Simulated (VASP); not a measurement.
Wanted: the native input for a VASP 6.6.1 run.

```yaml
Task: single point
Functional: PBE
Potentials_or_basis: VASP PAW PBE potentials, release 64 (Al, Cu)
Cutoff: 520 eV
k_mesh: 6 × 6 × 6
Occupations: gaussian, width 0.1 eV
Spin: no spin polarisation
Dipole_correction: no
Further_INCAR_settings: ALGO = Normal; EDIFF = 1e-06; NBANDS = 18
```

The structure of Al3Cu lies in POSCAR:

```
Al3Cu
1.0
    1.3813179000      0.7975042600      9.0227307200
   -1.3813179000      0.7975042600      9.0227307200
    0.0000000000     -1.5950085200      9.0227307200
Al Cu
3 1
Direct
    0.7500000000      0.7500000000      0.7500000000
    0.2500000000      0.2500000000      0.2500000000
    0.5000000000      0.5000000000      0.5000000000
    0.0000000000      0.0000000000      0.0000000000
```

The input as run:

INCAR

```
SYSTEM = Al3Cu
  PREC = Accurate
  ENCUT = 520
  EDIFF = 1E-6
  ISMEAR = 0
  SIGMA = 0.1
  LREAL = .FALSE.
  LASPH = .TRUE.
  NELM = 80
  ALGO = Normal
  ISIF = 2
  LWAVE = .FALSE.
  LCHARG = .TRUE.
  GGA = PE
  LELF = .TRUE.
  LVHAR = .TRUE.
  NBANDS = 18
```

KPOINTS

```
regular mesh
0
G
  6 6 6
  0 0 0
```

Potentials or basis: VASP PAW PBE potentials, release 64 (Al, Cu).

The run is started by

```console
$ cat potpaw_PBE.64/Al/POTCAR potpaw_PBE.64/Cu/POTCAR > POTCAR
$ mpirun -np 1 vasp_std > vasp.out
```

Results of the run:

```
Pressure               : 1.8 GPa
Largest force          : 0.817 eV/Å
Band gap on the k mesh : zero (band 10 reaches 10.19 eV, above the bottom of band 11 at 7.33 eV)
```

Caveat: the k points lie up to 0.44 Å⁻¹ apart.

Wall time 15 min on 1 thread of Intel(R) Xeon(R) Platinum 8488C (Sapphire Rapids), on a shared host, peak memory 0.66 GiB.
